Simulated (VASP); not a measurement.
# Be2SeO2 (P-6m2) in VASP: a series of runs, part 3 of 3

VASP 6.6.1. The steps go on from the part before.

### 4 Relaxation of cell and atoms, PBE

This run uses another cell than the first one, of 11.83 Å³/atom.

Input file INCAR:

```
  PREC = Accurate
  ENCUT = 600
  EDIFF = 1E-7
  ISMEAR = 0
  SIGMA = 0.2
  LREAL = F
  LASPH = T
  NELM = 120
  ALGO = Normal
  ISIF = 3
  LWAVE = F
  LCHARG = F
  GGA = PE
  IBRION = 2
  NSW = 36
  EDIFFG = -0.08
  GGA_COMPAT = F
  NELMIN = 4
```

Input file KPOINTS:

```
regular mesh
0
Gamma
  6 6 3
```

Input file POSCAR:

```
Be2SeO2
1.0
    3.2016268400      0.0000000000      0.0000000000
   -1.6008134200      2.7726901700      0.0000000000
    0.0000000000      0.0000000000      6.6619117000
Be Se O
2 1 2
Direct
    0.6666666700      0.3333333300      0.8495720600
    0.6666666700      0.3333333300      0.1504279400
    0.0000000000      0.0000000000      0.5000000000
    0.6666666700      0.3333333300      0.6305531300
    0.6666666700      0.3333333300      0.3694468700
```

Potentials or basis: VASP PAW PBE potentials, release 64 (Be, Se, O).

Launch:

```sh
$ cat potpaw_PBE.64/Be/POTCAR potpaw_PBE.64/Se/POTCAR potpaw_PBE.64/O/POTCAR > POTCAR
$ mpirun -np 1 vasp_std > vasp.out
```

OUTCAR:

```text
PREC = Accurate
   ENCUT = 600
   EDIFF = 1E-7
   ISMEAR = 0
   LREAL = F
   LASPH = T
   NELM = 120
   ISIF = 3
   GGA = PE
   IBRION = 2
   NSW = 36
   EDIFFG = -0.08
   NELMIN = 4

 ion  position               nearest neighbor table
   1  0.667  0.333  0.850-   4 1.46   2 2.00
   2  0.667  0.333  0.150-   5 1.46   1 2.00
   3  0.000  0.000  0.500-   4 2.04   5 2.04   4 2.04   5 2.04   4 2.04   5 2.04
   4  0.667  0.333  0.631-   1 1.46   5 1.74   3 2.04   3 2.04   3 2.04
   5  0.667  0.333  0.369-   2 1.46   4 1.74   3 2.04   3 2.04   3 2.04

  LATTYP: Found a hexagonal cell.
 ALAT       =     3.2016268400
 C/A-ratio  =     2.0807895588

  Lattice vectors:

 A1 = (   3.2016268400,   0.0000000000,   0.0000000000)
 A2 = (  -1.6008134200,   2.7726901700,   0.0000000000)
 A3 = (   0.0000000000,   0.0000000000,   6.6619117000)

Analysis of symmetry for initial positions (statically):
=====================================================================
 Subroutine PRICEL returns:
 Original cell was already a primitive cell.

 Routine SETGRP: Setting up the symmetry group for a
 hexagonal supercell.

 Subroutine GETGRP returns: Found 12 space group operations
 (whereof 12 operations were pure point group operations)
 out of a pool of 24 trial point group operations.

The static configuration has the point symmetry D_3h.

Analysis of symmetry for dynamics (positions and initial velocities):
=====================================================================
 Subroutine PRICEL returns:
 Original cell was already a primitive cell.

 Routine SETGRP: Setting up the symmetry group for a
 hexagonal supercell.

 Subroutine GETGRP returns: Found 12 space group operations
 (whereof 12 operations were pure point group operations)
 out of a pool of 24 trial point group operations.

The dynamic configuration has the point symmetry D_3h.

 Subroutine INISYM returns: Found 12 space group operations
 (whereof 12 operations are pure point group operations),
 and found     1 'primitive' translations

----------------------------------------------------------------------------------------

                                     Primitive cell

  volume of cell :      59.1386

  direct lattice vectors                    reciprocal lattice vectors
     3.201626840  0.000000000  0.000000000     0.312341210  0.180330282  0.000000000
    -1.600813420  2.772690170  0.000000000     0.000000000  0.360660564  0.000000000
     0.000000000  0.000000000  6.661911700     0.000000000  0.000000000  0.150107063

  length of vectors
     3.201626840  3.201626834  6.661911700     0.360660563  0.360660564  0.150107063

  position of ions in fractional coordinates (direct lattice)
     0.666666670  0.333333330  0.849572060
     0.666666670  0.333333330  0.150427940
     0.000000000  0.000000000  0.500000000
     0.666666670  0.333333330  0.630553130
     0.666666670  0.333333330  0.369446870

  ion indices of the primitive-cell ions
   primitive index   ion index
                 1           1
                 2           2
                 3           3
                 4           4
                 5           5

----------------------------------------------------------------------------------------

 KPOINTS: regular mesh

Automatic generation of k-mesh.
 Grid dimensions read from file:
 generate k-points for:    6    6    3

 Generating k-lattice:

  Cartesian coordinates                     Fractional coordinates (reciprocal lattice)
     0.052056868  0.030055047  0.000000000     0.166666667  0.000000000  0.000000000
     0.000000000  0.060110094  0.000000000     0.000000000  0.166666667  0.000000000
     0.000000000  0.000000000  0.050035688     0.000000000  0.000000000  0.333333333

  Length of vectors
     0.060110094  0.060110094  0.050035688

  Shift w.r.t. Gamma in fractional coordinates (k-lattice)
     0.000000000  0.000000000  0.000000000

 Subroutine IBZKPT returns following result:
 ===========================================

 Found     14 irreducible k-points:

 Following reciprocal coordinates:
            Coordinates               Weight
  0.000000  0.000000  0.000000      1.000000
  0.166667  0.000000  0.000000      6.000000
  0.333333  0.000000  0.000000      6.000000
  0.500000  0.000000  0.000000      3.000000
  0.166667  0.166667  0.000000      6.000000
  0.333333  0.166667  0.000000     12.000000
  0.333333  0.333333  0.000000      2.000000
  0.000000  0.000000  0.333333      2.000000
  0.166667  0.000000  0.333333     12.000000
  0.333333  0.000000  0.333333     12.000000
  0.500000  0.000000  0.333333      6.000000
  0.166667  0.166667  0.333333     12.000000
  0.333333  0.166667  0.333333     24.000000
  0.333333  0.333333  0.333333      4.000000
   k-points           NKPTS =     14   k-points in BZ     NKDIM =     14   number of bands    NBANDS=     15
   number of dos      NEDOS =    301   number of ions     NIONS =      5
   total plane-waves  NPLWV =  42336
   dimension x,y,z NGX =    28 NGY =   28 NGZ =   54
   dimension x,y,z NGXF=    56 NGYF=   56 NGZF=  108
   ions per type =               2   1   2
   NGX,Y,Z   is equivalent  to a cutoff of  14.54, 14.54, 13.48 a.u.
   NGXF,Y,Z  is equivalent  to a cutoff of  29.08, 29.08, 26.95 a.u.
 SYSTEM =  unknown system
   PREC   = accura    normal or accurate (medium, high low for compatibility)
   ISTART =      0    job   : 0-new  1-cont  2-samecut
   ICHARG =      2    charge: 1-file 2-atom 10-const
   ISPIN  =      1    spin polarized calculation?
   LNONCOLLINEAR =      F non collinear calculations
   LSORBIT =      F    spin-orbit coupling
   LASPH  =      T    aspherical Exc in radial PAW
   ENCUT  =  600.0 eV  44.10 Ry    6.64 a.u.   6.39  6.39 13.31*2*pi/ulx,y,z
   NELM   =    120;   NELMIN=  4; NELMDL= -5     # of ELM steps
   EDIFF  = 0.1E-06   stopping-criterion for ELM
   LREAL  =      F    real-space projection
   EDIFFG = -.8E-01   stopping-criterion for IOM
   NSW    =     36    number of steps for IOM
   IBRION =      2    ionic relax: 0-MD 1-quasi-New 2-CG
   NFREE  =      1    steps in history (QN), initial steepest desc. (CG)
   ISIF   =      3    stress and relaxation
   ISYM   =      2    0-nonsym 1-usesym 2-fastsym
   POTIM  = 0.5000    time-step for ionic-motion
   TEBEG  =    0.0;   TEEND  =   0.0 temperature during run
   PSTRESS=    0.0 pullay stress
   NELECT =      22.0000    total number of electrons
   NUPDOWN=      -1.0000    fix difference up-down
   EMIN   =  10.00;   EMAX   =-10.00  energy-range for DOS
   EFERMI =   0.00;   METHOD = LEGACY
   ISMEAR =     0;   SIGMA  =   0.20  broadening in eV -4-tet -1-fermi 0-gaus
   EFERMI_NEDOS =   21; number of points for ismear=-14 and -15
   IALGO  =     38    algorithm
   IMIX   =      4    mixing-type and parameters
     AMIX     =   0.40;   BMIX     =  1.00
     AMIX_MAG =   1.60;   BMIX_MAG =  1.00
  volume/ion in A,a.u.               =      11.83        79.82
  Fermi-wavevector in a.u.,A,eV,Ry     =   1.177404  2.224970 18.861479  1.386280
  Thomas-Fermi vector in A             =   2.313751
   LORBIT       =      0    0 simple, 1 ext, 2 COOP (PROOUT), +10 PAW based schemes
   GGA     = PE    functional components
   LHFCALC =     F    Hartree Fock is set to
   AEXX    =    0.0000 exact exchange contribution
   IVDW    =     0    specifies the selected vdW correction
   LEPSILON=     F    determine dielectric tensor
   LRPA    =     F    only Hartree local field effects (RPA)
 conjugate gradient relaxation of ions
 non-spin polarized calculation
 Gauss-broadening in eV      SIGMA  =   0.20
  energy-cutoff  :      600.00
  volume of cell :       59.14
 maximum number of plane-waves:      1989
 NGX is ok and might be reduce to    28

--------------------------------------- Ionic step        1  -------------------------------------------

 number of electron      21.9999998 magnetization

 Free energy of the ion-electron system (eV)
  ---------------------------------------------------
  ext. energy  EPLUGINS =         0.00000000
  ---------------------------------------------------
  free energy    TOTEN  =       -16.30518949 eV

  energy without entropy =      -16.26001704  energy(sigma->0) =      -16.28260326

 E-fermi :   5.5857     XC(G=0):  -9.9835

 val. band max:        5.5772779089   @ k =   0.3333   0.1667   0.3333
 cond. band min:       5.7875255363   @ k =   0.0000   0.0000   0.0000
 fundamental gap:      0.2102476274
 Fermi energy:         5.5857478014
[... 610 lines left out ...]
      2     -12.8862      2.00000
      3      -7.7428      2.00000
      4      -2.6231      2.00000
      5      -2.1842      2.00000
      6      -0.9071      2.00000
      7       0.3980      2.00000
      8       0.5288      2.00000
      9       1.9094      2.00000
     10       2.9228      2.00000
     11       5.1470      1.98567
     12       5.4393      1.29721
     13       5.5795      0.54197
     14       6.1605      0.00000
     15       8.0613      0.00000

[... ionic steps 4 to 12 ...]

--------------------------------------- Ionic step       13  -------------------------------------------

 number of electron      21.9999991 magnetization

------------------------ aborting loop because EDIFF is reached ----------------------------------------
[... 73 lines left out ...]
--------------------------------------- Ionic step       15  -------------------------------------------

 number of electron      21.9999990 magnetization

 Free energy of the ion-electron system (eV)
  ---------------------------------------------------
  ext. energy  EPLUGINS =         0.00000000
  ---------------------------------------------------
  free energy    TOTEN  =       -21.51173142 eV

  energy without entropy =      -21.47691512  energy(sigma->0) =      -21.49432327

 E-fermi :   4.1239     XC(G=0):  -9.8309

 val. band max:        4.0841631259   @ k =   0.1667   0.0000   0.3333
 cond. band min:       4.1774805683   @ k =   0.5000   0.0000   0.0000
 fundamental gap:      0.0933174424
 Fermi energy:         4.1239136491
[... 282 lines left out ...]
  FREE ENERGIE OF THE ION-ELECTRON SYSTEM (eV)
  ---------------------------------------------------
  free  energy   TOTEN  =       -21.5117314232 eV

  energy  without entropy=      -21.4769151177  energy(sigma->0) =      -21.49432327

 reached required accuracy - stopping structural energy minimisation
```

OSZICAR:

```text
N       E                     dE             d eps       ncg     rms          rms(c)
DAV:   1     0.131238005425E+03    0.13124E+03   -0.11863E+04   420   0.147E+03
DAV:   2    -0.106337726738E+02   -0.14187E+03   -0.13901E+03   591   0.290E+02
DAV:   3    -0.205555181138E+02   -0.99217E+01   -0.98322E+01   525   0.869E+01
[... 184 lines left out ...]
DAV:   5    -0.215117451350E+02    0.31901E-04   -0.26913E-04   504   0.130E-01    0.451E-02
DAV:   6    -0.215117313433E+02    0.13792E-04   -0.66055E-05   497   0.573E-02    0.221E-02
DAV:   7    -0.215117320499E+02   -0.70665E-06   -0.92689E-06   448   0.261E-02    0.890E-03
DAV:   8    -0.215117314446E+02    0.60533E-06   -0.24497E-06   469   0.127E-02    0.244E-03
DAV:   9    -0.215117314232E+02    0.21374E-07   -0.24855E-07   316   0.424E-03
  15 F= -.21511731E+02 E0= -.21494323E+02  d E =-.457859E-02
```

Run time: 3.9 min. Hardware: 1 thread of Intel Xeon (Emerald Rapids), shared host; peak memory 0.22 GiB.

What came out:

```yaml
Free_energy: -21.5117 eV
Relaxed_volume: 12.66 Å³/atom
Relaxed_cell: a = 3.003 Å, b = 3.003 Å, c = 8.106 Å, α = 90.00°, β = 90.00°, γ = 120.00°
Space_group_after_relaxing_to_0.1_Å: P-6m2 (No. 187)
Energy_gained_by_relaxing: 1041.3 meV/atom
Ionic_steps: 15
Pressure_after_relaxing: -0.4 GPa
Largest_force_after_relaxing: 0.009 eV/Å
Band_gap_on_the_k_mesh: zero (bands 11 and 12 overlap by 1.12 eV)
```

Forces on the atoms (eV/Å):
```
Be   0.000  0.000 -0.006
Be   0.000  0.000  0.006
Se   0.000  0.000  0.000
O    0.000  0.000  0.009
O    0.000  0.000 -0.009
```

Step by step:
| step | energy change (eV) | largest force (eV/Å) | pressure (GPa) | volume (Å³) |
| --- | --- | --- | --- | --- |
| 1 | 0.0000 | 12.1136 | 44.12 | 59.14 |
| 2 | -2.3188 | 9.2363 | 2.62 | 90.76 |
| 3 | -4.2417 | 5.0463 | 7.17 | 72.75 |
| 4 | -2.2651 | 4.0984 | -17.33 | 85.53 |
| 5 | -4.7486 | 1.2055 | -5.89 | 76.17 |
| 6 | -4.7843 | 0.7810 | -4.37 | 75.56 |
| 7 | -4.7915 | 0.4540 | -3.25 | 75.15 |
| 8 | -4.8907 | 0.4981 | -3.15 | 73.01 |
| 9 | -5.1388 | 0.5481 | -1.71 | 66.69 |
| 10 | -4.9009 | 0.7935 | 7.85 | 54.53 |
| 11 | -5.1954 | 0.4206 | -0.22 | 63.35 |
| 12 | -5.1971 | 0.4064 | 0.21 | 62.59 |
| 13 | -5.1819 | 0.9225 | 2.48 | 62.42 |
| 14 | -5.2020 | 0.2098 | 0.92 | 62.54 |
| 15 | -5.2065 | 0.0086 | -0.44 | 63.31 |

Final structure:
```yaml
crystal:
  lattice:
    - [3.00316, 0.00000, 0.00000]
    - [-1.50158, 2.60081, 0.00000]
    - [0.00000, 0.00000, 8.10589]
  atoms:
    - { symbol: Be, position: [0.66667, 0.33333, 0.87408] }
    - { symbol: Be, position: [0.66667, 0.33333, 0.12592] }
    - { symbol: Se, position: [0.00000, 0.00000, 0.50000] }
    - { symbol: O, position: [0.66667, 0.33333, 0.69504] }
    - { symbol: O, position: [0.66667, 0.33333, 0.30496] }
```

Levels at points of the mesh, in eV from the Fermi level:
```tsv
k point	band 7	band 8	band 9	band 10	band 11	band 12	band 13	band 14	band 15
(0.00, 0.00, 0.00)	-3.01	-3.01	-2.64	-2.64	-0.63	1.76	1.76	3.01	6.75
(0.50, 0.00, 0.00)	-4.44	-4.22	-3.22	-2.09	-1.22	0.05	0.51	0.87	4.16
```

Caveat: the k points lie up to 0.40 Å⁻¹ apart in the final cell, too coarse for converged energies and pressures of a metal; a cell axis changed by over 15 % at a fixed basis, so the end point is rough.

### 5 Single point, PBE

This run uses another cell than the first one, of 13.37 Å³/atom.

Input file INCAR:

```
SYSTEM = Be2SeO2
  ALGO = Normal
  EDIFF = 1E-6
  ENCUT = 600
  GGA = PE
  GGA_COMPAT = .False.
  ISIF = 2
  ISMEAR = 0
  LASPH = .True.
  LCHARG = .False.
  LREAL = .False.
  LWAVE = .False.
  NBANDS = 19
  NELM = 120
  PREC = Accurate
  SIGMA = 0.2
```

Input file KPOINTS:

```
k-points
0
Gamma
  5 5 3
  0 0 0
```

Input file POSCAR:

```
Be2SeO2
1.0
    3.8075256764      0.0000000000      0.0000000000
   -1.9037628382      3.2974139614      0.0000000000
    0.0000000000      0.0000000000      5.3245817226
Be Se O
2 1 2
Direct
    0.3333333333      0.6666666667      0.2705663325
    0.3333333333      0.6666666667      0.7294336675
    0.6666666667      0.3333333333      0.5000000000
    0.3333333333      0.6666666667      0.0000000000
    0.6666666667      0.3333333333      0.0000000000
```

Launch:

```sh
$ cat potpaw_PBE.64/Be/POTCAR potpaw_PBE.64/Se/POTCAR potpaw_PBE.64/O/POTCAR > POTCAR
$ mpirun -np 1 vasp_std > vasp.out
```

Run time: 28 s. Hardware: 1 thread of Intel Xeon 8481C, shared host; peak memory 0.2 GiB.

The run converged. Its results:

```
Free energy            : -22.2273 eV
Pressure               : 0.2 GPa
Largest force          : 0.053 eV/Å
Band gap on the k mesh : zero (bands 11 and 12 overlap by 1.19 eV)
```

Forces on the atoms (eV/Å):
```
Be   0.000  0.000 -0.053
Be   0.000  0.000  0.053
Se   0.000  0.000  0.000
O    0.000  0.000  0.000
O    0.000  0.000  0.000
```

Stress tensor (GPa, compression positive):
```
 0.47  0.00  0.00
 0.00  0.47  0.00
 0.00  0.00 -0.23
```

Levels at points of the mesh, in eV from the Fermi level:
| k point | band 9 | band 10 | band 11 | band 12 | band 13 | band 14 |
| --- | --- | --- | --- | --- | --- | --- |
| (0.00, 0.00, 0.00) | -2.06 | -0.65 | -0.65 | -0.04 | 0.18 | 4.47 |

Caveat: the k points lie up to 0.39 Å⁻¹ apart, too coarse for converged energies and pressures of a metal.

### 6 Summary

| task | cell | k mesh | smearing | gap on the mesh (eV) | pressure (GPa) | largest force (eV/Å) |
| --- | --- | --- | --- | --- | --- | --- |
| single point | a = 2.710, b = 2.710, c = 11.888 Å, angles 90.0, 90.0, 120.0°, 5 atoms, atomic positions A | 6 × 6 × 2 | gaussian 0.1 eV | none | 0.0 | - |
| single point | a = 2.706, b = 2.706, c = 8.636 Å, angles 90.0, 90.0, 120.0°, 5 atoms, atomic positions B | 6 × 6 × 2 | gaussian 0.1 eV | none | 5.2 | 0.14 |
| relaxation of cell and atoms | relaxed from a = 3.202, b = 3.202, c = 6.662 Å, angles 90.0, 90.0, 120.0°, 5 atoms, atomic positions C | 6 × 6 × 3 | gaussian 0.2 eV | none | -0.4 | 0.01 |
| single point | a = 3.808, b = 3.808, c = 5.325 Å, angles 90.0, 90.0, 120.0°, 5 atoms, atomic positions D | 5 × 5 × 3 | gaussian 0.2 eV | none | 0.2 | 0.05 |

Alike in all rows: level PBE; potentials or basis VASP PAW PBE potentials, release 64 (Be, Se, O); no spin polarisation; cutoff (eV) 600.

Caveats: all runs use coarse meshes; a cell axis changed by over 15 % at a fixed basis, so the end point is rough (at least some runs).

Absolute energies hang on the potentials; compare differences alone.

The gap in the log of VASP goes by the Fermi energy; the results here count the filled bands.